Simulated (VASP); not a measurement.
Runs of VASP 6.6.1 on BaS. The structure is that of space group Fm-3m (No. 225), or close to it. The cells are those of the table. 

```csv
task,cell,cutoff (eV),gap on the mesh (eV),pressure (GPa)
single point,"a = 4.651 Å, angles 60.0°, 2 atoms",550,2.65,-2.3
single point,"a = 4.592 Å, angles 60.0°, 2 atoms",550,2.60,(b)
single point,"a = 4.469 Å, angles 60.0°, 2 atoms",550,2.47,3.1
single point,"a = 4.531 Å, angles 60.0°, 2 atoms",550,2.54,(a)
electric field gradients,"a = 4.651 Å, angles 60.0°, 2 atoms",440,2.65,-2.3
```

Alike in all rows: level r2SCAN; potentials or basis VASP PAW PBE potentials, release 64 (Ba_sv, S); no spin polarisation; k mesh 7 × 7 × 7; smearing fermi-dirac 0.02 eV.

**Question.** Estimate the missing entries.

**Answer.** (a) 0.9; (b) -0.8.

Caveats: the PAW data sets were made with another functional, which shifts forces and pressure a little; spin-orbit coupling is left out, which moves the levels of the heavy elements; an odd mesh through Γ misses points on the zone boundary, where band edges can lie; the cell stands under pressure (at least some runs).

A k mesh can miss the band edges, and the runs leave out spin-orbit coupling on Ba.

Cost: 5 timed runs behind this (inputs of 2 atoms) took 2.1 to 3.1 min of wall time each (median 2.6 min), on one MPI rank of Intel Xeon 8259CL. Launch command: `mpirun -np 1 vasp_std > vasp.out`. The hosts were shared with other jobs, which can slow a run.
